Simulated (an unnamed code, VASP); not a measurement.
**Two plane-wave programs on KI**

File INCAR:

```
SYSTEM = KI
PREC = Accurate ; ENCUT = 520
EDIFF = 1E-6 ; ISMEAR = 0
SIGMA = 0.05 ; LREAL = .FALSE.
LASPH = .TRUE. ; NELM = 80
ALGO = Normal ; ISIF = 2
LWAVE = .FALSE. ; LCHARG = .FALSE.
GGA = PS ; NBANDS = 15
```

The input KPOINTS:

```
regular mesh
0
G
  6 6 6
  0 0 0
```

The input POSCAR:

```
KI
1.0
    4.4628445264      0.0000000000      0.0000000000
    0.0000000000      4.4628445264      0.0000000000
    0.0000000000      0.0000000000      4.1195487936
K I
1 1
Direct
    0.0000000000      0.0000000000      0.0000000000
    0.5000000000      0.5000000000      0.5000000000
```

Input for the unnamed code:

```yaml
crystal:
  lattice:
    - [4.4628445264, 0.0, 0.0]
    - [0.0, 4.4628445264, 0.0]
    - [0.0, 0.0, 4.1195487936]
  atoms:
    - { symbol: K, position: [0.0, 0.0, 0.0] }
    - { symbol: I, position: [0.5, 0.5, 0.5] }
basis:
  ecutwfc: 420
kpoints:
  mp_grid: { grid: [6, 6, 6] }
hamiltonian:
  xc: pbesol
scf:
  occupations: { method: gaussian, width: 0.05 }
output:
  forces: true
  stress: true
  eigenvalues: true
```

Change from the starting cell: strain +0.040 along x and y, -0.040 along z, atoms carried along.

Alike in both runs: task single point; functional PBEsol; k mesh 6 × 6 × 6; occupations gaussian, width 0.05 eV; no spin polarisation.

|  | VASP | unnamed code |
| --- | --- | --- |
| version | VASP 6.6.1 | unnamed code |
| potentials or method | VASP PAW PBE potentials, release 64 (K_sv, I) | scalar-relativistic, plane waves, PAW |
| plane-wave cutoff (eV) | 520 | 420 |
| valence electrons in the cell | 16 | 26 |

|  | VASP | unnamed code | unnamed code less VASP |
| --- | --- | --- | --- |
| gap on the k mesh at the Fermi level (eV) | 2.73 | 2.73 | +0.003 |
| least direct gap on the mesh (eV) | 2.99 | 3.00 | +0.003 |
| pressure (GPa) | -0.9 | -0.9 | -0.04 |
| traceless stress, the component that is largest in VASP (GPa) | 1.52 | 1.52 | +0.003 |

VASP's potentials were made for PBE, not for PBEsol. VASP's potentials hold 16 valence electrons a cell and the unnamed code's 26, so a difference there can come from the potentials and not from the codes.

Neither program's run includes spin-orbit coupling.
